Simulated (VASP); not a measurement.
Write the native input for VASP 6.6.1 that does the following.

- Task: single point
- Functional: PBE
- Potentials or basis: VASP PAW PBE potentials, release 64 (Zn, O)
- Cutoff: 520 eV
- k mesh: 3 × 4 × 3
- Occupations: fermi-dirac, width 0.05 eV
- Spin: no spin polarisation
- Dipole correction: no
- Further INCAR settings: ALGO = Normal; EDIFF = 1e-06; NBANDS = 46

The structure of ZnO lies in POSCAR:

```
ZnO
1.0
    4.9623180000      2.8638550000      0.0025920000
   -1.6540370000      2.8637360000     -0.0076320000
    0.0081820000     -0.0093810000      5.3110150000
Zn O
4 4
Direct
    0.1609284106      0.5469844852      0.0309983043
    0.6592852864      0.9456787671      0.9769527205
    0.3495299262      0.9912130709      0.5330542197
    0.8257658012      0.4608385072      0.5253535783
    0.1518730604      0.5552470209      0.4008427749
    0.6614101482     -0.0160973456      0.3563811757
    0.3459989600      0.0335106022      0.9019688183
    0.8413161072      0.4641469976      0.9037209796
```

One way to write it, as run:

INCAR

```
SYSTEM = ZnO
ALGO = Normal ; EDIFF = 1E-6
ENCUT = 520 ; GGA = PE
ISIF = 2 ; ISMEAR = -1
LASPH = .TRUE. ; LCHARG = .FALSE.
LREAL = .FALSE. ; LWAVE = .FALSE.
NBANDS = 46 ; NELM = 100
PREC = Accurate ; SIGMA = 0.05
```

KPOINTS

```
k-points
0
G
  3 4 3
  0 0 0
```

Potentials or basis: VASP PAW PBE potentials, release 64 (Zn, O).

Run with:

```sh
$ cat potpaw_PBE.64/Zn/POTCAR potpaw_PBE.64/O/POTCAR > POTCAR
$ mpirun -np 1 vasp_std > vasp.out
```

Results of the run:

```yaml
Pressure: -0.9 GPa
Largest_force: 1.577 eV/Å
Band_gap_on_the_k_mesh: 0.63 eV, direct
```

Caveat: the k points lie up to 0.47 Å⁻¹ apart; forces of over 1 eV/Å act on the atoms, so gaps and moduli don't describe the material at rest.

It took 67 s on 1 thread of Intel(R) Xeon(R) 6975P-C (Granite Rapids), on a shared host, peak memory 0.24 GiB.
